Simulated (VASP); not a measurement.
A run of VASP 6.6.1:

File INCAR:

```
SYSTEM = Nb
PREC = Accurate ; ENCUT = 500
EDIFF = 1E-6 ; ISMEAR = -1
SIGMA = 0.1 ; LREAL = .False.
LASPH = .True. ; NELM = 120
ALGO = Normal ; ISIF = 2
LWAVE = .False. ; LCHARG = .True.
GGA = PE ; LELF = .True.
LVHAR = .True. ; NBANDS = 12
GGA_COMPAT = .False.
```

KPOINTS

```
regular mesh
0
Gamma
  17 17 16
  0 0 0
```

The input POSCAR:

```
Nb
1.0
    2.5288555126      0.0000000000      0.0000000000
   -1.2644277563      2.1900531164      0.0000000000
    0.0000000000      0.0000000000      2.4002023616
Nb
1
Direct
    0.0000000000      0.0000000000      0.0000000000
```

Potentials or basis: VASP PAW PBE potentials, release 64 (Nb_sv).

Run with:

```bash
$ cat potpaw_PBE.64/Nb_sv/POTCAR > POTCAR
$ mpirun -np 1 vasp_std > vasp.out
```

Hardware: 1 thread of Intel(R) Xeon(R) Processor (Emerald Rapids), with other jobs on the host.

Question: How long does it take, and how much memory?

Answer: Run time: 34 s on 1 thread of Intel(R) Xeon(R) Processor (Emerald Rapids), on a shared host, peak memory 0.15 GiB. Counts: scf iterations 12, k points 297.
